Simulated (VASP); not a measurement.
# Co (Fd-3m) in VASP: single point with revPBE

Aim: the single point of Co with revPBE.

All numbers are computed with VASP 6.6.1; they aren't measurements. Logs are shortened: lines on timing, memory, paths and dates and some standing lists are left out, and cuts for length are marked.

## (1) The cell of the first run

The structure is cubic, space group Fd-3m (No. 227). Conventional cell: a = 4.892 Å, b = 4.892 Å, c = 4.892 Å, α = 90.00°, β = 90.00°, γ = 90.00°. Co (site symmetry -43m) has 4 Co at 2.12 Å within 2.8 Å.

This isn't the form of Co at room conditions, which is hcp.

## (2) Single point, revPBE (14.64 Å³/atom)

File INCAR:

```
PREC = Accurate
ENCUT = 690
EDIFF = 1E-6
ISMEAR = -1
SIGMA = 0.1
LREAL = False
LASPH = True
NELM = 120
ALGO = Normal
ISIF = 2
LWAVE = False
LCHARG = False
GGA = RE
NBANDS = 24
GGA_COMPAT = False
```

File KPOINTS:

```
regular mesh
0
Gamma
  12 12 12
```

File POSCAR:

```
Co
1.0
    0.0000000000      2.4462239633      2.4462239633
    2.4462239633      0.0000000000      2.4462239633
    2.4462239633      2.4462239633      0.0000000000
Co
2
Direct
    0.1250000000      0.1250000000      0.1250000000
    0.8750000000      0.8750000000      0.8750000000
```

Potentials or basis: VASP PAW PBE potentials, release 64 (Co_sv).

On the command line:

```sh
$ cat potpaw_PBE.64/Co_sv/POTCAR > POTCAR
$ mpirun -np 1 vasp_std > vasp.out
```

OUTCAR:

```text
PREC = Accurate
   ENCUT = 690
   EDIFF = 1E-6
   ISMEAR = -1
   LREAL = False
   LASPH = True
   NELM = 120
   ISIF = 2
   GGA = RE

 ion  position               nearest neighbor table
   1  0.125  0.125  0.125-   2 2.12   2 2.12   2 2.12   2 2.12
   2  0.875  0.875  0.875-   1 2.12   1 2.12   1 2.12   1 2.12

  LATTYP: Found a face centered cubic cell.
 ALAT       =     4.8924479266

  Lattice vectors:

 A1 = (   0.0000000000,   2.4462239633,   2.4462239633)
 A2 = (   2.4462239633,   0.0000000000,   2.4462239633)
 A3 = (   2.4462239633,   2.4462239633,   0.0000000000)

Analysis of symmetry for initial positions (statically):
=====================================================================
 Subroutine PRICEL returns:
 Original cell was already a primitive cell.

 Routine SETGRP: Setting up the symmetry group for a
 face centered cubic supercell.

 Subroutine GETGRP returns: Found 48 space group operations
 (whereof 12 operations were pure point group operations)
 out of a pool of 48 trial point group operations.

The static configuration has the point symmetry D_3d.
 The point group associated with its full space group is O_h .

Analysis of symmetry for dynamics (positions and initial velocities):
=====================================================================
 Subroutine PRICEL returns:
 Original cell was already a primitive cell.

 Routine SETGRP: Setting up the symmetry group for a
 face centered cubic supercell.

 Subroutine GETGRP returns: Found 48 space group operations
 (whereof 12 operations were pure point group operations)
 out of a pool of 48 trial point group operations.

The dynamic configuration has the point symmetry D_3d.
 The point group associated with its full space group is O_h .

 Subroutine INISYM returns: Found 48 space group operations
 (whereof 12 operations are pure point group operations),
 and found     1 'primitive' translations

----------------------------------------------------------------------------------------

                                     Primitive cell

  volume of cell :      29.2765

  direct lattice vectors                    reciprocal lattice vectors
     0.000000000  2.446223963  2.446223963    -0.204396657  0.204396657  0.204396657
     2.446223963  0.000000000  2.446223963     0.204396657 -0.204396657  0.204396657
     2.446223963  2.446223963  0.000000000     0.204396657  0.204396657 -0.204396657

  length of vectors
     3.459483106  3.459483106  3.459483106     0.354025395  0.354025395  0.354025395

  position of ions in fractional coordinates (direct lattice)
     0.125000000  0.125000000  0.125000000
     0.875000000  0.875000000  0.875000000

  ion indices of the primitive-cell ions
   primitive index   ion index
                 1           1
                 2           2

----------------------------------------------------------------------------------------

 KPOINTS: regular mesh

Automatic generation of k-mesh.
 Grid dimensions read from file:
 generate k-points for:   12   12   12

 Generating k-lattice:

  Cartesian coordinates                     Fractional coordinates (reciprocal lattice)
    -0.017033055  0.017033055  0.017033055     0.083333333  0.000000000  0.000000000
     0.017033055 -0.017033055  0.017033055     0.000000000  0.083333333  0.000000000
     0.017033055  0.017033055 -0.017033055     0.000000000  0.000000000  0.083333333

  Length of vectors
     0.029502116  0.029502116  0.029502116

  Shift w.r.t. Gamma in fractional coordinates (k-lattice)
     0.000000000  0.000000000  0.000000000

 Subroutine IBZKPT returns following result:
 ===========================================

 Found     72 irreducible k-points:

 Following reciprocal coordinates:
            Coordinates               Weight
  0.000000  0.000000  0.000000      1.000000
  0.083333  0.000000  0.000000      8.000000
  0.166667  0.000000  0.000000      8.000000
  0.250000  0.000000  0.000000      8.000000
  0.333333  0.000000  0.000000      8.000000
  0.416667  0.000000  0.000000      8.000000
[... 16 lines left out ...]
  0.500000  0.166667  0.000000     24.000000
 -0.416667  0.166667  0.000000     24.000000
 [... further k-points ...]
   k-points           NKPTS =     72   k-points in BZ     NKDIM =     72   number of bands    NBANDS=     24
   number of dos      NEDOS =    301   number of ions     NIONS =      2
   total plane-waves  NPLWV =  27000
   dimension x,y,z NGX =    30 NGY =   30 NGZ =   30
   dimension x,y,z NGXF=    60 NGYF=   60 NGZF=   60
   ions per type =               2
   NGX,Y,Z   is equivalent  to a cutoff of  14.42, 14.42, 14.42 a.u.
   NGXF,Y,Z  is equivalent  to a cutoff of  28.83, 28.83, 28.83 a.u.
 SYSTEM =  unknown system
   PREC   = accura    normal or accurate (medium, high low for compatibility)
   ISTART =      0    job   : 0-new  1-cont  2-samecut
   ICHARG =      2    charge: 1-file 2-atom 10-const
   ISPIN  =      1    spin polarized calculation?
   LNONCOLLINEAR =      F non collinear calculations
   LSORBIT =      F    spin-orbit coupling
   LASPH  =      T    aspherical Exc in radial PAW
   ENCUT  =  690.0 eV  50.71 Ry    7.12 a.u.   7.41  7.41  7.41*2*pi/ulx,y,z
   NELM   =    120;   NELMIN=  2; NELMDL= -5     # of ELM steps
   EDIFF  = 0.1E-05   stopping-criterion for ELM
   LREAL  =      F    real-space projection
   EDIFFG = 0.1E-04   stopping-criterion for IOM
   NSW    =      0    number of steps for IOM
   IBRION =     -1    ionic relax: 0-MD 1-quasi-New 2-CG
   NFREE  =      0    steps in history (QN), initial steepest desc. (CG)
   ISIF   =      2    stress and relaxation
   ISYM   =      2    0-nonsym 1-usesym 2-fastsym
   POTIM  = 0.5000    time-step for ionic-motion
   TEBEG  =    0.0;   TEEND  =   0.0 temperature during run
   PSTRESS=    0.0 pullay stress
   NELECT =      34.0000    total number of electrons
   NUPDOWN=      -1.0000    fix difference up-down
   EMIN   =  10.00;   EMAX   =-10.00  energy-range for DOS
   EFERMI =   0.00;   METHOD = LEGACY
   ISMEAR =    -1;   SIGMA  =   0.10  broadening in eV -4-tet -1-fermi 0-gaus
   EFERMI_NEDOS =   21; number of points for ismear=-14 and -15
   IALGO  =     38    algorithm
   IMIX   =      4    mixing-type and parameters
     AMIX     =   0.40;   BMIX     =  1.00
     AMIX_MAG =   1.60;   BMIX_MAG =  1.00
  volume/ion in A,a.u.               =      14.64        98.78
  Fermi-wavevector in a.u.,A,eV,Ry     =   1.720792  3.251824 40.288530  2.961123
  Thomas-Fermi vector in A             =   2.797165
   LORBIT       =      0    0 simple, 1 ext, 2 COOP (PROOUT), +10 PAW based schemes
   GGA     = RE    functional components
   LHFCALC =     F    Hartree Fock is set to
   AEXX    =    0.0000 exact exchange contribution
   IVDW    =     0    specifies the selected vdW correction
   LEPSILON=     F    determine dielectric tensor
   LRPA    =     F    only Hartree local field effects (RPA)
 non-spin polarized calculation
  energy-cutoff  :      690.00
  volume of cell :       29.28
 maximum number of plane-waves:      1243
 NGX is ok and might be reduce to    30
   NGX = 15   NGY = 15   NGZ = 15

 number of electron      33.9999959 magnetization

 Free energy of the ion-electron system (eV)
  ---------------------------------------------------
  ext. energy  EPLUGINS =         0.00000000
  ---------------------------------------------------
  free energy    TOTEN  =       -10.75658575 eV

  energy without entropy =      -10.61912556  energy(sigma->0) =      -10.68785566

 E-fermi :   7.9148     XC(G=0): -11.6978

 val. band max:        7.9110542496   @ k =   0.3333   0.1667   0.0833
 cond. band min:       7.9378540806   @ k =  -0.1667   0.1667   0.0000
 fundamental gap:      0.0267998310
 Fermi energy:         7.9147546893

 k-point     1 :       0.0000    0.0000    0.0000
  band No.  band energies     occupation
      1     -87.5149      2.00000
      2     -87.2633      2.00000
      3     -50.8438      2.00000
      4     -50.8438      2.00000
      5     -50.8438      2.00000
      6     -50.4262      2.00000
[... 16 lines left out ...]
     23      21.5912      0.00000
     24      21.5912      0.00000

 k-point     2 :       0.0833    0.0000    0.0000
  band No.  band energies     occupation
      1     -87.5117      2.00000
      2     -87.2665      2.00000
      3     -50.8470      2.00000
      4     -50.8470      2.00000
      5     -50.8427      2.00000
      6     -50.4274      2.00000
[... 16 lines left out ...]
     23      22.3435      0.00000
     24      22.6416      0.00000

 k-point     3 :       0.1667    0.0000    0.0000
  band No.  band energies     occupation
      1     -87.5025      2.00000
      2     -87.2757      2.00000
      3     -50.8554      2.00000
      4     -50.8554      2.00000
      5     -50.8402      2.00000
      6     -50.4309      2.00000
[... 16 lines left out ...]
     23      21.8326      0.00000
     24      23.6255      0.00000

 k-point     4 :       0.2500    0.0000    0.0000
  band No.  band energies     occupation
      1     -87.4886      2.00000
      2     -87.2897      2.00000
      3     -50.8668      2.00000
      4     -50.8668      2.00000
      5     -50.8375      2.00000
      6     -50.4355      2.00000
[... 16 lines left out ...]
     23      21.2695      0.00000
     24      22.9694      0.00000

 k-point     5 :       0.3333    0.0000    0.0000
  band No.  band energies     occupation
      1     -87.4724      2.00000
      2     -87.3060      2.00000
      3     -50.8776      2.00000
      4     -50.8776      2.00000
      5     -50.8344      2.00000
      6     -50.4406      2.00000
[... 16 lines left out ...]
     23      20.8295      0.00000
     24      22.2505      0.00000

 k-point     6 :       0.4167    0.0000    0.0000
  band No.  band energies     occupation
      1     -87.4582      2.00000
      2     -87.3204      2.00000
      3     -50.8849      2.00000
      4     -50.8849      2.00000
      5     -50.8321      2.00000
      6     -50.4438      2.00000
[... 16 lines left out ...]
     23      20.5584      0.00000
     24      21.8004      0.00000
[... 379 lines left out ...]
 k-point    21 :       0.3333    0.1667    0.0000
  band No.  band energies     occupation
      1     -87.4724      2.00000
      2     -87.3060      2.00000
      3     -50.8944      2.00000
      4     -50.8910      2.00000
      5     -50.7917      2.00000
      6     -50.4816      2.00000
[... 16 lines left out ...]
     23      19.3234      0.00000
     24      22.0028      0.00000

 k-point    22 :       0.4167    0.1667    0.0000
  band No.  band energies     occupation
      1     -87.4563      2.00000
      2     -87.3223      2.00000
      3     -50.9075      2.00000
      4     -50.8979      2.00000
      5     -50.7815      2.00000
      6     -50.4924      2.00000
[... 16 lines left out ...]
     23      19.1991      0.00000
     24      23.6420      0.00000

 k-point    23 :       0.5000    0.1667    0.0000
  band No.  band energies     occupation
      1     -87.4438      2.00000
      2     -87.3349      2.00000
      3     -50.9169      2.00000
      4     -50.8997      2.00000
      5     -50.7760      2.00000
      6     -50.4980      2.00000
[... 16 lines left out ...]
     23      19.2401      0.00000
     24      24.0225      0.00000

 k-point    24 :      -0.4167    0.1667    0.0000
  band No.  band energies     occupation
      1     -87.4420      2.00000
      2     -87.3367      2.00000
      3     -50.9206      2.00000
      4     -50.8962      2.00000
      5     -50.7777      2.00000
      6     -50.4963      2.00000
[... 16 lines left out ...]
     23      19.4484      0.00000
     24      23.5243      0.00000

 [... further k-points ...]
[... 5 lines left out ...]
  --------------------------------------------------------------------------------------
  -------------------------------------------------------------------------------------
  Total        0.8311665      0.8311665      0.8311665      0.0000000      0.0000000     -0.0000000
  in kB       45.4862349     45.4862349     45.4862349      0.0000000      0.0000000     -0.0000000
  external PRESSURE =      45.4862349 kB  Pullay stress =       0.0000000 kB

 VOLUME and BASIS-vectors are now :
 -----------------------------------------------------------------------------
  energy-cutoff  :      690.00
  volume of cell :       29.28
      direct lattice vectors                 reciprocal lattice vectors
     0.000000000  2.446223963  2.446223963    -0.204396657  0.204396657  0.204396657
     2.446223963  0.000000000  2.446223963     0.204396657 -0.204396657  0.204396657
     2.446223963  2.446223963  0.000000000     0.204396657  0.204396657 -0.204396657

 POSITION                                       TOTAL-FORCE (eV/Angst)
 -----------------------------------------------------------------------------------
      0.61156      0.61156      0.61156        -0.000000     -0.000000     -0.000000
      4.28089      4.28089      4.28089         0.000000      0.000000      0.000000
 -----------------------------------------------------------------------------------
    total drift:                               -0.000000      0.000000      0.000000

  FREE ENERGIE OF THE ION-ELECTRON SYSTEM (eV)
  ---------------------------------------------------
  free  energy   TOTEN  =       -10.7565857520 eV

  energy  without entropy=      -10.6191255606  energy(sigma->0) =      -10.68785566
```

Wall time 1.8 min (1 thread of Intel Xeon Platinum 8259CL at 2.50GHz (Skylake/Cascade Lake), shared host); peak memory 0.2 GiB.

Results:

| Property | Result |
| --- | --- |
| Free energy | -10.7566 eV |
| Pressure | 4.5 GPa |
| Band gap on the k mesh | zero (bands 17 and 18 overlap by 0.76 eV) |

Caveat: the cell stands under pressure; the PAW data sets were made with another functional, which shifts forces and pressure a little; the run has no spin polarisation. Spin polarisation is off, so any magnetic state and its effect on volume and gap are missing.

The gap in the log of VASP goes by the Fermi energy; the results here count the filled bands.